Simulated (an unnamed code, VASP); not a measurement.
# Two plane-wave programs on C

```xyz
2
Lattice="1.2333 0.7120 4.2106 -1.2333 0.7120 4.2106 0.0000 -1.4241 4.2106" Properties=species:S:1:pos:R:3 pbc="T T T"
C     0.0000    0.0000    2.1052
C     0.0000    0.0000   10.5265
```

Alike in both runs: functional PBE; k mesh 18 × 18 × 18; occupations gaussian, width 0.01 eV; no spin polarisation.

The unnamed code relaxed the structure, and its values are those at the end. VASP's run is a single point on that final structure, the one shown.

|  | VASP | unnamed code |
| --- | --- | --- |
| version | VASP 6.6.1 | unnamed code |
| potentials or method | VASP PAW PBE potentials, release 64 (C) | scalar-relativistic, plane waves, PAW |
| plane-wave cutoff (eV) | 520 | 420 |
| valence electrons in the cell | 8 | 8 |

|  | VASP | unnamed code | unnamed code less VASP |
| --- | --- | --- | --- |
| gap on the k mesh at the Fermi level (eV) | 0.14 | 0.14 | 0.000 |
| least direct gap on the mesh (eV) | 0.14 | 0.14 | 0.000 |
| pressure (GPa) | 0.4 | 0.0 | -0.36 |

Run times:

|  | unnamed code | VASP |
| --- | --- | --- |
| wall time | 14 s | not given |
| run on | 1 thread | 1 core |
| processor | Arm Neoverse V2 | Intel Xeon 6975P-C (Granite Rapids) |
| launch command | `dft run input.yaml --threads 1 --pin off --max-ram 3072MiB --backend cpu --events-out ev --progress --plain --runs-dir out` | `mpirun -np 1 vasp_std > vasp.out` |

Each run was timed once on a shared host, so it is rough. The unnamed code's time covers its whole relaxation, of 2 steps. The unnamed code was a development build.
